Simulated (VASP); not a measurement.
# CaB2 (P6/mmm) in VASP: settings compared

CaB2 is run at these levels: revPBE+D3(BJ), r2SCAN+rVV10; tasks: relaxation of cell and atoms, single point.

Everything below comes from runs of VASP 6.6.1. Logs are shortened: lines on timing, memory, paths and dates and some standing lists are left out, and cuts for length are marked.

## (1) The cell of the first run

Symmetry: P6/mmm, No. 191, hexagonal system. The conventional cell has a = 3.226 Å, b = 3.226 Å, c = 4.067 Å, α = 90.00°, β = 90.00°, γ = 120.00°. Within 3.6 Å of Ca (site symmetry 6/mmm) lie 12 B at 2.76 Å and 6 Ca at 3.23 Å. Within 2.5 Å of B (site symmetry -6m2) lie 3 B at 1.86 Å.

## (2) Relaxation of cell and atoms, revPBE+D3(BJ)

Contents of INCAR:

```
PREC     = Accurate       # precision mode
ENCUT    = 500            # plane-wave cutoff, eV
EDIFF    = 1E-7           # SCF threshold, eV
ISMEAR   = -1             # smearing method
SIGMA    = 0.05           # smearing width, eV
LREAL    = F              # projectors in reciprocal space
LASPH    = T              # aspherical terms in the spheres
NELM     = 120            # most SCF steps
ALGO     = Normal         # electronic algorithm
ISIF     = 3              # what is computed and relaxed
LWAVE    = F              # write WAVECAR
LCHARG   = F              # write CHGCAR
GGA      = RE             # functional
IVDW     = 12             # dispersion correction
IBRION   = 2              # ionic algorithm
NSW      = 80             # ionic steps
EDIFFG   = -0.03          # ionic threshold
GGA_COMPAT= F            
NELMIN   = 4
```

Contents of KPOINTS:

```
Automatic mesh
0
Gamma
  11 11 7
```

Contents of POSCAR:

```
CaB2
1.0
    3.2264302800      0.0000000000      0.0000000000
   -1.6132151400      2.7941705900      0.0000000000
    0.0000000000      0.0000000000      4.0673920000
Ca B
1 2
Direct
    0.0000000000      0.0000000000      0.0000000000
    0.3333333333      0.6666666667      0.5000000000
    0.6666666667      0.3333333333      0.5000000000
```

Potentials or basis: VASP PAW PBE potentials, release 64 (Ca_sv, B).

The run is started by

```bash
> cat potpaw_PBE.64/Ca_sv/POTCAR potpaw_PBE.64/B/POTCAR > POTCAR
> mpirun -np 1 vasp_std > vasp.out
```

OUTCAR:

```text
PREC = Accurate
   ENCUT = 500
   EDIFF = 1E-7
   ISMEAR = -1
   LREAL = F
   LASPH = T
   NELM = 120
   ISIF = 3
   GGA = RE
   IVDW = 12
   IBRION = 2
   NSW = 80
   EDIFFG = -0.03
   NELMIN = 4
 IVDW          = 12

 ion  position               nearest neighbor table
   1  0.000  0.000  0.000-
   2  0.333  0.667  0.500-   3 1.86   3 1.86   3 1.86
   3  0.667  0.333  0.500-   2 1.86   2 1.86   2 1.86

  LATTYP: Found a hexagonal cell.
 ALAT       =     3.2264302800
 C/A-ratio  =     1.2606477274

  Lattice vectors:

 A1 = (   3.2264302800,   0.0000000000,   0.0000000000)
 A2 = (  -1.6132151400,   2.7941705900,   0.0000000000)
 A3 = (   0.0000000000,   0.0000000000,   4.0673920000)

Analysis of symmetry for initial positions (statically):
=====================================================================
 Subroutine PRICEL returns:
 Original cell was already a primitive cell.

 Routine SETGRP: Setting up the symmetry group for a
 hexagonal supercell.

 Subroutine GETGRP returns: Found 24 space group operations
 (whereof 24 operations were pure point group operations)
 out of a pool of 24 trial point group operations.

The static configuration has the point symmetry D_6h.

Analysis of symmetry for dynamics (positions and initial velocities):
=====================================================================
 Subroutine PRICEL returns:
 Original cell was already a primitive cell.

 Routine SETGRP: Setting up the symmetry group for a
 hexagonal supercell.

 Subroutine GETGRP returns: Found 24 space group operations
 (whereof 24 operations were pure point group operations)
 out of a pool of 24 trial point group operations.

The dynamic configuration has the point symmetry D_6h.

 Subroutine INISYM returns: Found 24 space group operations
 (whereof 24 operations are pure point group operations),
 and found     1 'primitive' translations

----------------------------------------------------------------------------------------

                                     Primitive cell

  volume of cell :      36.6683

  direct lattice vectors                    reciprocal lattice vectors
     3.226430280  0.000000000  0.000000000     0.309940062  0.178943978  0.000000000
    -1.613215140  2.794170590  0.000000000     0.000000000  0.357887956  0.000000000
     0.000000000  0.000000000  4.067392000     0.000000000  0.000000000  0.245857788

  length of vectors
     3.226430280  3.226430283  4.067392000     0.357887956  0.357887956  0.245857788

  position of ions in fractional coordinates (direct lattice)
     0.000000000  0.000000000  0.000000000
     0.333333333  0.666666667  0.500000000
     0.666666667  0.333333333  0.500000000

  ion indices of the primitive-cell ions
   primitive index   ion index
                 1           1
                 2           2
                 3           3

----------------------------------------------------------------------------------------

 KPOINTS: Automatic mesh

Automatic generation of k-mesh.
 Grid dimensions read from file:
 generate k-points for:   11   11    7

 Generating k-lattice:

  Cartesian coordinates                     Fractional coordinates (reciprocal lattice)
     0.028176369  0.016267634  0.000000000     0.090909091  0.000000000  0.000000000
     0.000000000  0.032535269  0.000000000     0.000000000  0.090909091  0.000000000
     0.000000000  0.000000000  0.035122541     0.000000000  0.000000000  0.142857143

  Length of vectors
     0.032535269  0.032535269  0.035122541

  Shift w.r.t. Gamma in fractional coordinates (k-lattice)
     0.000000000  0.000000000  0.000000000

 Subroutine IBZKPT returns following result:
 ===========================================

 Found     64 irreducible k-points:

 Following reciprocal coordinates:
            Coordinates               Weight
  0.000000  0.000000  0.000000      1.000000
  0.090909  0.000000  0.000000      6.000000
  0.181818  0.000000  0.000000      6.000000
  0.272727  0.000000  0.000000      6.000000
  0.363636  0.000000  0.000000      6.000000
  0.454545  0.000000  0.000000      6.000000
[... 16 lines left out ...]
  0.090909  0.090909  0.142857     12.000000
  0.181818  0.090909  0.142857     24.000000
 [... further k-points ...]
   k-points           NKPTS =     64   k-points in BZ     NKDIM =     64   number of bands    NBANDS=     12
   number of dos      NEDOS =    301   number of ions     NIONS =      3
   total plane-waves  NPLWV =  17280
   dimension x,y,z NGX =    24 NGY =   24 NGZ =   30
   dimension x,y,z NGXF=    48 NGYF=   48 NGZF=   60
   ions per type =               1   2
   NGX,Y,Z   is equivalent  to a cutoff of  12.37, 12.37, 12.26 a.u.
   NGXF,Y,Z  is equivalent  to a cutoff of  24.73, 24.73, 24.52 a.u.
 SYSTEM =  unknown system
   PREC   = accura    normal or accurate (medium, high low for compatibility)
   ISTART =      0    job   : 0-new  1-cont  2-samecut
   ICHARG =      2    charge: 1-file 2-atom 10-const
   ISPIN  =      1    spin polarized calculation?
   LNONCOLLINEAR =      F non collinear calculations
   LSORBIT =      F    spin-orbit coupling
   LASPH  =      T    aspherical Exc in radial PAW
   ENCUT  =  500.0 eV  36.75 Ry    6.06 a.u.   5.88  5.88  7.42*2*pi/ulx,y,z
   NELM   =    120;   NELMIN=  4; NELMDL= -5     # of ELM steps
   EDIFF  = 0.1E-06   stopping-criterion for ELM
   LREAL  =      F    real-space projection
   EDIFFG = -.3E-01   stopping-criterion for IOM
   NSW    =     80    number of steps for IOM
   IBRION =      2    ionic relax: 0-MD 1-quasi-New 2-CG
   NFREE  =      1    steps in history (QN), initial steepest desc. (CG)
   ISIF   =      3    stress and relaxation
   ISYM   =      2    0-nonsym 1-usesym 2-fastsym
   POTIM  = 0.5000    time-step for ionic-motion
   TEBEG  =    0.0;   TEEND  =   0.0 temperature during run
   PSTRESS=    0.0 pullay stress
   NELECT =      16.0000    total number of electrons
   NUPDOWN=      -1.0000    fix difference up-down
   EMIN   =  10.00;   EMAX   =-10.00  energy-range for DOS
   EFERMI =   0.00;   METHOD = LEGACY
   ISMEAR =    -1;   SIGMA  =   0.05  broadening in eV -4-tet -1-fermi 0-gaus
   EFERMI_NEDOS =   21; number of points for ismear=-14 and -15
   IALGO  =     38    algorithm
   IMIX   =      4    mixing-type and parameters
     AMIX     =   0.40;   BMIX     =  1.00
     AMIX_MAG =   1.60;   BMIX_MAG =  1.00
  volume/ion in A,a.u.               =      12.22        82.48
  Fermi-wavevector in a.u.,A,eV,Ry     =   1.241703  2.346479 20.977823  1.541826
  Thomas-Fermi vector in A             =   2.376089
   LORBIT       =      0    0 simple, 1 ext, 2 COOP (PROOUT), +10 PAW based schemes
   GGA     = RE    functional components
   LHFCALC =     F    Hartree Fock is set to
   AEXX    =    0.0000 exact exchange contribution
   IVDW    =    12    specifies the selected vdW correction
   LEPSILON=     F    determine dielectric tensor
   LRPA    =     F    only Hartree local field effects (RPA)
 conjugate gradient relaxation of ions
 non-spin polarized calculation
  energy-cutoff  :      500.00
  volume of cell :       36.67
 maximum number of plane-waves:       948
 NGX is ok and might be reduce to    24

--------------------------------------- Ionic step        1  -------------------------------------------

 number of electron      16.0000004 magnetization

 Free energy of the ion-electron system (eV)
  ---------------------------------------------------
  ext. energy  EPLUGINS =         0.00000000
  ---------------------------------------------------
  free energy    TOTEN  =       -15.01834274 eV

  energy without entropy =      -15.01033028  energy(sigma->0) =      -15.01433651

------------------------ aborting loop because EDIFF is reached ----------------------------------------

 Edisp (eV)   -1.61652

 E8    (eV) :    -1.1197

  FORCE on cell =-STRESS in cart. coord.  units (eV):
  Direction    XX          YY          ZZ          XY          YZ          ZX
  --------------------------------------------------------------------------------------
  -------------------------------------------------------------------------------------
  Total      -1.25134    -1.25134    -0.95032     0.00000    -0.00000     0.00000
  in kB     -54.67567   -54.67567   -41.52305     0.00000    -0.00000     0.00000
  external pressure =      -50.29 kB  Pullay stress =        0.00 kB
[... 63 lines left out ...]
  energy  without entropy=      -16.6489014731  energy(sigma->0) =      -16.65299186

--------------------------------------- Ionic step        3  -------------------------------------------

 number of electron      16.0000000 magnetization

 Free energy of the ion-electron system (eV)
  ---------------------------------------------------
  ext. energy  EPLUGINS =         0.00000000
  ---------------------------------------------------
  free energy    TOTEN  =       -14.97189921 eV

  energy without entropy =      -14.96375392  energy(sigma->0) =      -14.96782656

 E-fermi :   5.0014     XC(G=0): -10.9108

 val. band max:        4.9755588040   @ k =   0.3636   0.2727   0.2857
 cond. band min:       5.0186698611   @ k =   0.4545   0.0000   0.2857
 fundamental gap:      0.0431110572
 Fermi energy:         5.0014340961

 k-point     1 :       0.0000    0.0000    0.0000
  band No.  band energies     occupation
      1     -34.6984      2.00000
      2     -15.6620      2.00000
      3     -15.4121      2.00000
      4     -15.4121      2.00000
      5      -5.6160      2.00000
      6       3.1899      2.00000
      7       5.4118      0.00054
      8       5.4118      0.00054
      9       5.4748      0.00015
     10      10.5908      0.00000
     11      10.5908      0.00000
     12      11.4615      0.00000
[... 331 lines left out ...]
 k-point    24 :       0.1818    0.0909    0.1429
  band No.  band energies     occupation
      1     -34.6353      2.00000
      2     -15.8199      2.00000
      3     -15.6018      2.00000
      4     -15.5164      2.00000
      5      -4.4975      2.00000
      6       2.6159      2.00000
      7       2.9455      2.00000
      8       4.1962      2.00000
      9       6.9880      0.00000
     10       8.4205      0.00000
     11      10.7425      0.00000
     12      10.9758      0.00000

 [... further k-points ...]

------------------------ aborting loop because EDIFF is reached ----------------------------------------

 Edisp (eV)   -1.68795

 E8    (eV) :    -1.1693

  FORCE on cell =-STRESS in cart. coord.  units (eV):
  Direction    XX          YY          ZZ          XY          YZ          ZX
  --------------------------------------------------------------------------------------
  -------------------------------------------------------------------------------------
  Total      -0.00211    -0.00211     0.01483     0.00000    -0.00000     0.00000
  in kB      -0.09635    -0.09635     0.67612     0.00000    -0.00000     0.00000
  external pressure =        0.16 kB  Pullay stress =        0.00 kB
[... 18 lines left out ...]
  FREE ENERGIE OF THE ION-ELECTRON SYSTEM (eV)
  ---------------------------------------------------
  free  energy   TOTEN  =       -16.6598512016 eV

  energy  without entropy=      -16.6517059031  energy(sigma->0) =      -16.65577855

 reached required accuracy - stopping structural energy minimisation
```

It took 58 s on 1 thread of Intel Xeon (Emerald Rapids), shared host; peak memory 0.18 GiB.

What came out:

- Free energy: -16.6599 eV
- Relaxed volume: 11.72 Å³/atom
- Relaxed cell: a = 3.177 Å, b = 3.177 Å, c = 4.020 Å, α = 90.00°, β = 90.00°, γ = 120.00°
- Space group after relaxing (to 0.1 Å): P6/mmm (No. 191)
- Energy gained by relaxing: 8.3 meV/atom
- Ionic steps: 3
- Pressure after relaxing: 0.0 GPa
- Band gap on the k mesh: zero (bands 8 and 9 overlap by 1.60 eV)
- Dispersion energy per atom: -0.563 eV

Stress tensor (GPa, compression positive):
```
-0.01  0.00  0.00
 0.00 -0.01  0.00
 0.00  0.00  0.07
```

The path:
| step | energy change (eV) | largest force (eV/Å) | pressure (GPa) | volume (Å³) |
| --- | --- | --- | --- | --- |
| 1 | 0.0000 | 0.0000 | -5.03 | 36.67 |
| 2 | -0.0222 | 0.0000 | 1.84 | 34.67 |
| 3 | -0.0250 | 0.0000 | 0.02 | 35.15 |

Final structure:
```cif
data_structure
_symmetry_space_group_name_H-M 'P 1'
_symmetry_Int_Tables_number 1
_cell_length_a 3.1774
_cell_length_b 3.1774
_cell_length_c 4.0204
_cell_angle_alpha 90.000
_cell_angle_beta 90.000
_cell_angle_gamma 120.000
_cell_volume 35.15
loop_
_atom_site_label
_atom_site_type_symbol
_atom_site_fract_x
_atom_site_fract_y
_atom_site_fract_z
_atom_site_occupancy
Ca1 Ca 0.00000 0.00000 0.00000 1
B1 B 0.33333 0.66667 0.50000 1
B2 B 0.66667 0.33333 0.50000 1
```

Levels at points of the mesh, in eV from the Fermi level:
```
           k point  band 4  band 5  band 6  band 7  band 8  band 9  band 10  band 11  band 12
(0.00, 0.00, 0.00)  -20.41  -10.62   -1.81    0.41    0.41    0.47     5.59     5.59     6.46
```

Caveat: the PAW data sets were made with another functional, which shifts forces and pressure a little.

[end of part 1 of 2]

The gap in the log of VASP goes by the Fermi energy; the results here count the filled bands.